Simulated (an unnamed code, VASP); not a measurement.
**As in VASP and in the unnamed code**

Contents of INCAR:

```
PREC = Accurate ; ENCUT = 500
EDIFF = 1E-6 ; ISMEAR = -1
SIGMA = 0.1 ; LREAL = F
LASPH = T ; NELM = 120
ALGO = Normal ; ISIF = 2
LWAVE = F ; LCHARG = F
GGA = CA ; NBANDS = 12
GGA_COMPAT = F
```

KPOINTS

```
Automatic mesh
0
Gamma
  8 8 8
```

The input POSCAR:

```
As
1.0
    1.8799878575      1.0854114956      3.3276505507
   -1.8799878575      1.0854114956      3.3276505507
    0.0000000000     -2.1708229912      3.3276505507
As
2
Direct
    0.7695128170      0.7695128170      0.7695128170
    0.2304871830      0.2304871830      0.2304871830
```

Input for the unnamed code:

```yaml
crystal:
  lattice:
    - [1.8799878575, 1.0854114956, 3.3276505507]
    - [-1.8799878575, 1.0854114956, 3.3276505507]
    - [0.0, -2.1708229912, 3.3276505507]
  atoms:
    - { symbol: As, position: [0.769512817, 0.769512817, 0.769512817] }
    - { symbol: As, position: [0.230487183, 0.230487183, 0.230487183] }
hamiltonian:
  xc: lda
  pseudopotentials:
    kind: paw
    paw:
      As: "pseudopotentials/As.paw"
basis:
  ecutwfc: 420
  fft_grid_basis: typed
kpoints:
  mp_grid: { grid: [8, 8, 8], shift: [0, 0, 0] }
magnetization:
  spin_polarized: false
scf:
  occupations: { method: fermi_dirac, width: 0.1 }
  lower_state_search: "off"
output:
  stress: true
```

Alike in both runs: task single point; functional LDA; k mesh 8 × 8 × 8; occupations fermi-dirac, width 0.1 eV; no spin polarisation.

|  | VASP | unnamed code |
| --- | --- | --- |
| version | VASP 6.6.1 | unnamed code |
| potentials or method | VASP PAW LDA potentials, release 64 (As), cutoff 500 eV | plane waves (420 eV) with PAW, scalar-relativistic |
| valence electrons in the cell | 10 | 30 |

```tsv
	VASP	unnamed code	unnamed code less VASP
pressure (GPa)	0.4	0.0	-0.45
traceless stress, the component that is largest in VASP (GPa)	-0.11	0.01	+0.117
```

LDA's correlation is that of Perdew and Zunger in VASP and of Perdew and Wang (1992) in the unnamed code. VASP's potentials hold 10 valence electrons a cell and the unnamed code's 30, so a difference there can come from the potentials and not from the codes.

Cost of the runs:

|  | VASP | unnamed code |
| --- | --- | --- |
| wall time | not given | 1.4 s |
| run on | 1 core | 2 threads |
| processor | Intel Xeon Platinum 8375C (Ice Lake) | Arm Neoverse V1 |
| launch command | `mpirun -np 1 vasp_std > vasp.out` | `dft run input.yaml --threads 2 --pin off --max-ram 5120MiB --backend cpu --events-out ev --progress --plain --runs-dir out` |

Each time is that of a single run on a host shared with other jobs, which can slow it. A run may also have computed things that aren't shown. The unnamed code was a development build.
